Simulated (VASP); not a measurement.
A run of VASP 6.6.1:

Contents of INCAR:

```
PREC = Accurate
ENCUT = 600
EDIFF = 1E-7
ISMEAR = 0
SIGMA = 0.1
LREAL = F
LASPH = T
NELM = 80
ALGO = Normal
ISIF = 3
LWAVE = F
LCHARG = F
GGA = PE
IBRION = 2
NSW = 100
EDIFFG = -0.01
```

Contents of KPOINTS:

```
Automatic mesh
0
Gamma
  8 8 8
```

File POSCAR:

```
Al6O
1.0
   -3.3637166449      3.3637166449      2.7156664763
    3.3637166449     -3.3637166449      2.7156664763
    3.3637166449      3.3637166449     -2.7156664763
Al O
6 1
Direct
    0.2917577880      0.7082422120      0.0000000000
    0.7082422120      0.2917577880      0.0000000000
    0.2917577880      0.2917577880      0.5835155760
    0.7082422120      0.7082422120      0.4164844240
    0.7500000000      0.2500000000      0.5000000000
    0.2500000000      0.7500000000      0.5000000000
    0.5000000000      0.5000000000      0.0000000000
```

Potentials or basis: VASP PAW PBE potentials, release 64 (Al, O).

Run with:

```bash
$ cat potpaw_PBE.64/Al/POTCAR potpaw_PBE.64/O/POTCAR > POTCAR
$ mpirun -np 1 vasp_std > vasp.out
```

Hardware: 1 thread of Intel(R) Xeon(R) 6975P-C (Granite Rapids), on a shared host.

Task: Estimate the wall time of this run.

Result: Run time: 2.3 min on 1 thread of Intel(R) Xeon(R) 6975P-C (Granite Rapids), on a shared host, peak memory 0.4 GiB. Counts: scf iterations 26, k points 59, ion steps 2.
